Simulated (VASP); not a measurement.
# BaO (Fm-3m) in VASP: single point with PBEsol

Aim: the single point of BaO with PBEsol.

Program: VASP 6.6.1. These are calculated values, not measurements. Logs are shortened: lines on timing, memory, paths and dates and some standing lists are left out, and cuts for length are marked.

### 1 The cell of the first run

It takes space group Fm-3m (No. 225, cubic). Conventional cell: a = 5.490 Å, b = 5.490 Å, c = 5.490 Å, α = 90.00°, β = 90.00°, γ = 90.00°. Ba (site symmetry m-3m) has 6 O at 2.75 Å within 3.6 Å. O (site symmetry m-3m) has 6 Ba at 2.75 Å within 3.6 Å.

### 2 Single point, PBEsol

Input file INCAR:

```
PREC     = Accurate       # precision mode
ENCUT    = 1340           # plane-wave cutoff, eV
EDIFF    = 1E-6           # SCF threshold, eV
ISMEAR   = 0              # smearing method
SIGMA    = 0.02           # smearing width, eV
LREAL    = False          # projectors in reciprocal space
LASPH    = True           # aspherical terms in the spheres
NELM     = 120            # most SCF steps
ALGO     = Normal         # electronic algorithm
ISIF     = 2              # what is computed and relaxed
LWAVE    = False          # write WAVECAR
LCHARG   = False          # write CHGCAR
GGA      = PS             # functional
NBANDS   = 15             # bands
GGA_COMPAT= False
```

Input file KPOINTS:

```
regular mesh
0
Gamma
  8 8 8
```

Input file POSCAR:

```
BaO
1.0
    0.0000000000      2.7450539707      2.7450539707
    2.7450539707      0.0000000000      2.7450539707
    2.7450539707      2.7450539707      0.0000000000
Ba O
1 1
Direct
    0.0000000000      0.0000000000      0.0000000000
    0.5000000000      0.5000000000      0.5000000000
```

Potentials or basis: VASP PAW PBE potentials, release 64 (Ba_sv, O_h).

Run with:

```console
$ cat potpaw_PBE.64/Ba_sv/POTCAR potpaw_PBE.64/O_h/POTCAR > POTCAR
$ mpirun -np 1 vasp_std > vasp.out
```

OUTCAR:

```text
PREC = Accurate
   ENCUT = 1340
   EDIFF = 1E-6
   ISMEAR = 0
   LREAL = False
   LASPH = True
   NELM = 120
   ISIF = 2
   GGA = PS

 ion  position               nearest neighbor table
   1  0.000  0.000  0.000-   2 2.75   2 2.75   2 2.75   2 2.75   2 2.75   2 2.75
   2  0.500  0.500  0.500-   1 2.75   1 2.75   1 2.75   1 2.75   1 2.75   1 2.75

  LATTYP: Found a face centered cubic cell.
 ALAT       =     5.4901079414

  Lattice vectors:

 A1 = (   0.0000000000,   2.7450539707,   2.7450539707)
 A2 = (   2.7450539707,   0.0000000000,   2.7450539707)
 A3 = (   2.7450539707,   2.7450539707,   0.0000000000)

Analysis of symmetry for initial positions (statically):
=====================================================================
 Subroutine PRICEL returns:
 Original cell was already a primitive cell.

 Routine SETGRP: Setting up the symmetry group for a
 face centered cubic supercell.

 Subroutine GETGRP returns: Found 48 space group operations
 (whereof 48 operations were pure point group operations)
 out of a pool of 48 trial point group operations.

The static configuration has the point symmetry O_h .

Analysis of symmetry for dynamics (positions and initial velocities):
=====================================================================
 Subroutine PRICEL returns:
 Original cell was already a primitive cell.

 Routine SETGRP: Setting up the symmetry group for a
 face centered cubic supercell.

 Subroutine GETGRP returns: Found 48 space group operations
 (whereof 48 operations were pure point group operations)
 out of a pool of 48 trial point group operations.

The dynamic configuration has the point symmetry O_h .

 Subroutine INISYM returns: Found 48 space group operations
 (whereof 48 operations are pure point group operations),
 and found     1 'primitive' translations

----------------------------------------------------------------------------------------

                                     Primitive cell

  volume of cell :      41.3697

  direct lattice vectors                    reciprocal lattice vectors
     0.000000000  2.745053971  2.745053971    -0.182145781  0.182145781  0.182145781
     2.745053971  0.000000000  2.745053971     0.182145781 -0.182145781  0.182145781
     2.745053971  2.745053971  0.000000000     0.182145781  0.182145781 -0.182145781

  length of vectors
     3.882092555  3.882092555  3.882092555     0.315485747  0.315485747  0.315485747

  position of ions in fractional coordinates (direct lattice)
     0.000000000  0.000000000  0.000000000
     0.500000000  0.500000000  0.500000000

  ion indices of the primitive-cell ions
   primitive index   ion index
                 1           1
                 2           2

----------------------------------------------------------------------------------------

 KPOINTS: regular mesh

Automatic generation of k-mesh.
 Grid dimensions read from file:
 generate k-points for:    8    8    8

 Generating k-lattice:

  Cartesian coordinates                     Fractional coordinates (reciprocal lattice)
    -0.022768223  0.022768223  0.022768223     0.125000000  0.000000000  0.000000000
     0.022768223 -0.022768223  0.022768223     0.000000000  0.125000000  0.000000000
     0.022768223  0.022768223 -0.022768223     0.000000000  0.000000000  0.125000000

  Length of vectors
     0.039435718  0.039435718  0.039435718

  Shift w.r.t. Gamma in fractional coordinates (k-lattice)
     0.000000000  0.000000000  0.000000000

 Subroutine IBZKPT returns following result:
 ===========================================

 Found     29 irreducible k-points:

 Following reciprocal coordinates:
            Coordinates               Weight
  0.000000  0.000000  0.000000      1.000000
  0.125000  0.000000  0.000000      8.000000
  0.250000  0.000000  0.000000      8.000000
  0.375000  0.000000  0.000000      8.000000
  0.500000  0.000000  0.000000      4.000000
  0.125000  0.125000  0.000000      6.000000
[... 16 lines left out ...]
  0.500000  0.250000  0.125000     48.000000
 -0.375000  0.250000  0.125000     24.000000
 [... further k-points ...]
   k-points           NKPTS =     29   k-points in BZ     NKDIM =     29   number of bands    NBANDS=     15
   number of dos      NEDOS =    301   number of ions     NIONS =      2
   total plane-waves  NPLWV = 110592
   dimension x,y,z NGX =    48 NGY =   48 NGZ =   48
   dimension x,y,z NGXF=    96 NGYF=   96 NGZF=   96
   ions per type =               1   1
   NGX,Y,Z   is equivalent  to a cutoff of  20.56, 20.56, 20.56 a.u.
   NGXF,Y,Z  is equivalent  to a cutoff of  41.11, 41.11, 41.11 a.u.
 SYSTEM =  unknown system
   PREC   = accura    normal or accurate (medium, high low for compatibility)
   ISTART =      0    job   : 0-new  1-cont  2-samecut
   ICHARG =      2    charge: 1-file 2-atom 10-const
   ISPIN  =      1    spin polarized calculation?
   LNONCOLLINEAR =      F non collinear calculations
   LSORBIT =      F    spin-orbit coupling
   LASPH  =      T    aspherical Exc in radial PAW
   ENCUT  = 1340.0 eV  98.49 Ry    9.92 a.u.  11.59 11.59 11.59*2*pi/ulx,y,z
   NELM   =    120;   NELMIN=  2; NELMDL= -5     # of ELM steps
   EDIFF  = 0.1E-05   stopping-criterion for ELM
   LREAL  =      F    real-space projection
   EDIFFG = 0.1E-04   stopping-criterion for IOM
   NSW    =      0    number of steps for IOM
   IBRION =     -1    ionic relax: 0-MD 1-quasi-New 2-CG
   NFREE  =      0    steps in history (QN), initial steepest desc. (CG)
   ISIF   =      2    stress and relaxation
   ISYM   =      2    0-nonsym 1-usesym 2-fastsym
   POTIM  = 0.5000    time-step for ionic-motion
   TEBEG  =    0.0;   TEEND  =   0.0 temperature during run
   PSTRESS=    0.0 pullay stress
   NELECT =      16.0000    total number of electrons
   NUPDOWN=      -1.0000    fix difference up-down
   EMIN   =  10.00;   EMAX   =-10.00  energy-range for DOS
   EFERMI =   0.00;   METHOD = LEGACY
   ISMEAR =     0;   SIGMA  =   0.02  broadening in eV -4-tet -1-fermi 0-gaus
   EFERMI_NEDOS =   21; number of points for ismear=-14 and -15
   IALGO  =     38    algorithm
   IMIX   =      4    mixing-type and parameters
     AMIX     =   0.40;   BMIX     =  1.00
     AMIX_MAG =   1.60;   BMIX_MAG =  1.00
  volume/ion in A,a.u.               =      20.68       139.59
  Fermi-wavevector in a.u.,A,eV,Ry     =   1.192762  2.253994 19.356766  1.422682
  Thomas-Fermi vector in A             =   2.328793
   LORBIT       =      0    0 simple, 1 ext, 2 COOP (PROOUT), +10 PAW based schemes
   GGA     = PS    functional components
   LHFCALC =     F    Hartree Fock is set to
   AEXX    =    0.0000 exact exchange contribution
   IVDW    =     0    specifies the selected vdW correction
   LEPSILON=     F    determine dielectric tensor
   LRPA    =     F    only Hartree local field effects (RPA)
 non-spin polarized calculation
 Gauss-broadening in eV      SIGMA  =   0.02
  energy-cutoff  :     1340.00
  volume of cell :       41.37
 maximum number of plane-waves:      4645
 NGX is ok and might be reduce to    48

 number of electron      16.0000000 magnetization

 Free energy of the ion-electron system (eV)
  ---------------------------------------------------
  ext. energy  EPLUGINS =         0.00000000
  ---------------------------------------------------
  free energy    TOTEN  =       -12.39929230 eV

  energy without entropy =      -12.39929230  energy(sigma->0) =      -12.39929230

 E-fermi :   2.2327     XC(G=0):  -9.9810

 val. band max:        2.0829965306   @ k =   0.5000   0.5000   0.0000
 cond. band min:       3.8540989771   @ k =   0.5000   0.5000   0.0000
 fundamental gap:      1.7711024465
 Fermi energy:         2.2326771221

 k-point     1 :       0.0000    0.0000    0.0000
  band No.  band energies     occupation
      1     -23.7682      2.00000
      2     -12.9272      2.00000
      3      -8.2027      2.00000
      4      -8.2027      2.00000
      5      -8.2027      2.00000
      6       1.6562      2.00000
      7       1.6562      2.00000
      8       1.6562      2.00000
      9       5.5591      0.00000
     10       6.6949      0.00000
     11       6.6949      0.00000
     12       6.6949      0.00000
     13       9.0513      0.00000
     14       9.0513      0.00000
     15      11.8505      0.00000

 k-point     2 :       0.1250    0.0000    0.0000
  band No.  band energies     occupation
      1     -23.7270      2.00000
      2     -13.0462      2.00000
      3      -8.2409      2.00000
      4      -8.2223      2.00000
      5      -8.2223      2.00000
      6       1.3000      2.00000
      7       1.4423      2.00000
      8       1.4423      2.00000
      9       6.2131      0.00000
     10       6.5690      0.00000
     11       6.9970      0.00000
     12       6.9970      0.00000
     13       9.4731      0.00000
     14       9.4731      0.00000
     15      12.8574      0.00000

 k-point     3 :       0.2500    0.0000    0.0000
  band No.  band energies     occupation
      1     -23.6250      2.00000
      2     -13.3342      2.00000
      3      -8.3261      2.00000
      4      -8.2684      2.00000
      5      -8.2684      2.00000
      6       0.6393      2.00000
      7       0.9888      2.00000
      8       0.9888      2.00000
      9       6.4570      0.00000
     10       7.8167      0.00000
     11       7.8167      0.00000
     12       7.8554      0.00000
     13      10.5139      0.00000
     14      10.5139      0.00000
     15      15.0351      0.00000

 k-point     4 :       0.3750    0.0000    0.0000
  band No.  band energies     occupation
      1     -23.5188      2.00000
      2     -13.6233      2.00000
      3      -8.4023      2.00000
      4      -8.3128      2.00000
      5      -8.3128      2.00000
      6       0.1112      2.00000
      7       0.5984      2.00000
      8       0.5984      2.00000
      9       6.7534      0.00000
     10       8.8162      0.00000
     11       8.8162      0.00000
     12       9.4967      0.00000
     13      11.8241      0.00000
     14      11.8241      0.00000
     15      16.0653      0.00000
[... 307 lines left out ...]
 k-point    22 :       0.3750    0.2500    0.1250
  band No.  band energies     occupation
      1     -23.5514      2.00000
      2     -13.3782      2.00000
      3      -8.6735      2.00000
      4      -8.4668      2.00000
      5      -8.3567      2.00000
      6       0.5063      2.00000
      7       0.9699      2.00000
      8       1.6210      2.00000
      9       5.5752      0.00000
     10       7.7670      0.00000
     11       8.7319      0.00000
     12       9.1120      0.00000
     13      10.7929      0.00000
     14      11.5213      0.00000
     15      16.5404      0.00000

 k-point    23 :       0.5000    0.2500    0.1250
  band No.  band energies     occupation
      1     -23.4675      2.00000
      2     -13.5077      2.00000
      3      -8.8758      2.00000
      4      -8.7263      2.00000
      5      -8.3284      2.00000
      6       0.5131      2.00000
      7       0.7846      2.00000
      8       1.4572      2.00000
      9       6.1068      0.00000
     10       8.0565      0.00000
     11       9.5206      0.00000
     12       9.6552      0.00000
     13      11.7470      0.00000
     14      13.2097      0.00000
     15      14.9284      0.00000

 k-point    24 :      -0.3750    0.2500    0.1250
  band No.  band energies     occupation
      1     -23.4320      2.00000
      2     -13.5626      2.00000
      3      -8.8961      2.00000
      4      -8.8912      2.00000
      5      -8.3177      2.00000
      6       0.3985      2.00000
      7       1.0648      2.00000
      8       1.1293      2.00000
      9       6.8679      0.00000
     10       7.4844      0.00000
     11      10.0277      0.00000
     12      10.0463      0.00000
     13      12.3439      0.00000
     14      13.9551      0.00000
     15      14.3030      0.00000

 [... further k-points ...]

------------------------ aborting loop because EDIFF is reached ----------------------------------------

  FORCE on cell =-STRESS in cart. coord.  units (eV):
  Direction    XX          YY          ZZ          XY          YZ          ZX
  --------------------------------------------------------------------------------------
  -------------------------------------------------------------------------------------
  Total        0.4801432      0.4801432      0.4801432     -0.0000000      0.0000000      0.0000000
  in kB       18.5951087     18.5951087     18.5951087     -0.0000000      0.0000000      0.0000000
  external PRESSURE =      18.5951087 kB  Pullay stress =       0.0000000 kB

 VOLUME and BASIS-vectors are now :
 -----------------------------------------------------------------------------
  energy-cutoff  :     1340.00
  volume of cell :       41.37
      direct lattice vectors                 reciprocal lattice vectors
     0.000000000  2.745053971  2.745053971    -0.182145781  0.182145781  0.182145781
     2.745053971  0.000000000  2.745053971     0.182145781 -0.182145781  0.182145781
     2.745053971  2.745053971  0.000000000     0.182145781  0.182145781 -0.182145781

 POSITION                                       TOTAL-FORCE (eV/Angst)
 -----------------------------------------------------------------------------------
      0.00000      0.00000      0.00000        -0.000000     -0.000000      0.000000
      2.74505      2.74505      2.74505         0.000000      0.000000     -0.000000
 -----------------------------------------------------------------------------------
    total drift:                               -0.000000     -0.000000     -0.000000

  FREE ENERGIE OF THE ION-ELECTRON SYSTEM (eV)
  ---------------------------------------------------
  free  energy   TOTEN  =       -12.3992923006 eV

  energy  without entropy=      -12.3992923006  energy(sigma->0) =      -12.39929230
```

Run time: 68 s. Hardware: 1 thread of Intel Xeon Platinum 8259CL at 2.50GHz (Skylake/Cascade Lake), shared host; peak memory 0.35 GiB.

Results:

- Free energy: -12.3993 eV
- Pressure: 1.9 GPa
- Band gap on the k mesh: 1.77 eV

Caveat: the PAW data sets were made with another functional, which shifts forces and pressure a little; spin-orbit coupling is left out, which moves the levels of the heavy elements. A k mesh can miss the band edges.
